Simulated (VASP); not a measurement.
## K3TbTe2: single point with PBE

The system is K3TbTe2.

```xyz
6
Lattice="6.7393 0.0000 0.0000 -3.3697 5.8364 0.0000 0.0000 0.0000 5.5989" Properties=species:S:1:pos:R:3 pbc="T T T"
K     3.3697    0.0000    2.7994
K     1.6848    2.9182    2.7994
K    -1.6848    2.9182    2.7994
Tb    0.0000    0.0000    0.0000
Te    0.0000    3.8910    0.0000
Te    3.3697    1.9455    0.0000
```

The cell was generated, and may not be a known phase.

```yaml
Program: VASP 6.6.1
Task: single point
Functional: PBE
Potentials_or_basis: VASP PAW PBE potentials, release 64 (K_sv, Tb_3, Te), 4f in core
Cutoff: 500 eV
k_mesh: 3 × 3 × 4
Occupations: gaussian, width 0.1 eV
Spin: no spin polarisation
Dipole_correction: no
Further_INCAR_settings: ALGO = Normal; EDIFF = 1e-06; NBANDS = 33
```

* Pressure: 0.1 GPa
* Band gap on the k mesh: zero (bands 24 and 25 overlap by 0.02 eV)

Stress tensor (GPa, compression positive):
```
0.10 0.00 0.00
0.00 0.10 0.00
0.00 0.00 0.20
```

Levels at points of the mesh, in eV from the Fermi level:
```tsv
k point	band 22	band 23	band 24	band 25	band 26	band 27
(0.00, 0.00, 0.00)	-1.91	-1.62	-1.62	0.34	0.34	0.45
(0.00, 0.00, 0.50)	-1.80	-1.80	-0.33	-0.02	0.22	0.22
```

Run time: 3 min on 1 thread of AMD EPYC 7571 (shared host), peak memory 0.31 GiB.

Caveat: spin-orbit coupling is left out, which moves the levels of the heavy elements; the 4f electrons are frozen in the core, so they carry no moment and show no levels. Spin polarisation is off, so any magnetic state and its effect on volume and gap are missing.
